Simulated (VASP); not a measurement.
A run of VASP 6.6.1 is set up as follows.

File INCAR:

```
  PREC = Accurate
  ENCUT = 520
  EDIFF = 1E-8
  ISMEAR = -1
  SIGMA = 0.08
  LREAL = F
  LASPH = T
  NELM = 100
  ALGO = Normal
  ISIF = 2
  LWAVE = F
  LCHARG = F
  GGA = PE
  LEFG = T
  NBANDS = 15
```

KPOINTS

```
regular mesh
0
Gamma
  17 17 10
```

Contents of POSCAR:

```
Fe
1.0
    2.4502783040      0.0000000000      0.0000000000
   -1.2251391520      2.1220032576      0.0000000000
    0.0000000000      0.0000000000      3.8673784861
Fe
2
Direct
    0.3333333333      0.6666666667      0.2500000000
    0.6666666667      0.3333333333      0.7500000000
```

Potentials or basis: VASP PAW PBE potentials, release 64 (Fe).

Launch:

```console
$ cat potpaw_PBE.64/Fe/POTCAR > POTCAR
$ mpirun -np 1 vasp_std > vasp.out
```

Task: Estimate the pressure.

Result: 3.8 GPa.

Task: Predict the band gap on the k mesh.

Result: Zero (band 8 reaches 7.91 eV, above the bottom of band 9 at 6.06 eV).

Stress tensor (GPa, compression positive):
```
3.51 0.00 0.00
0.00 3.51 0.00
0.00 0.00 4.37
```

Caveat: without QUAD_EFG the Cq values of the log hold for a quadrupole moment of 1 mb, not for the nuclei; the run has no spin polarisation. Spin polarisation is off, so any magnetic state and its effect on volume and gap are missing.

The VASP run behind this (2 atoms in its input) needed 39 s of wall time on one MPI rank of AMD EPYC 7R13 (Zen 3). The host was shared, so the time is rough.
